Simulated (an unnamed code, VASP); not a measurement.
**MgO2 in VASP and in the unnamed code**

```
Mg O
1.0
     1.47638    0.85239    3.49398
    -1.47638    0.85239    3.49398
     0.00000   -1.70478    3.49398
Mg O
1 2
Direct
  0.00000 0.00000 0.00000
  0.42879 0.42879 0.42879
  0.57121 0.57121 0.57121
```

Change from the starting cell: strain -0.080 along x and y, +0.000 along z, atoms carried along.

Alike in both runs: task single point; functional PBEsol; k mesh 12 × 12 × 12; occupations gaussian, width 0.05 eV; no spin polarisation.

|  | VASP | unnamed code |
| --- | --- | --- |
| version | VASP 6.6.1 | unnamed code |
| potentials or method | VASP PAW PBE potentials, release 64 (Mg_sv, O) | scalar-relativistic, plane waves, PAW |
| plane-wave cutoff (eV) | 840 | 420 |
| valence electrons in the cell | 22 | 22 |

The unnamed code gave:

| Item | Value |
| --- | --- |
| gap on the k mesh at the Fermi level (eV) | 1.89 |
| least direct gap on the mesh (eV) | 1.89 |
| pressure (GPa) | 18.2 |
| traceless stress, the component that is largest in VASP (GPa) | -19.78 |
| rms of the force components (eV/Å) | 0.763 |

Q: Estimate VASP's values.

A: gap on the k mesh at the Fermi level (eV): 1.86; least direct gap on the mesh (eV): 1.86; pressure (GPa): 18.8; traceless stress, the component that is largest in VASP (GPa): -19.07; rms of the force components (eV/Å): 0.721.

VASP's potentials were made for PBE, not for PBEsol. Atom by atom the forces differ by 0.042 eV/Å (rms over components).

Cost of the runs:

|  | VASP | unnamed code |
| --- | --- | --- |
| wall time | not given | 2 s |
| run on | 1 core | 1 thread |
| processor | Intel Xeon Platinum 8488C (Sapphire Rapids) | not recorded |
| launch command | `mpirun -np 1 vasp_std > vasp.out` | `dft run input.yaml --threads 1 --pin off --max-ram 1228MiB --backend cpu --events-out ev --progress --plain --runs-dir out` |

Each time is that of a single run on a host shared with other jobs, which can slow it. A time includes anything else that the run computed. The unnamed code was a development build.
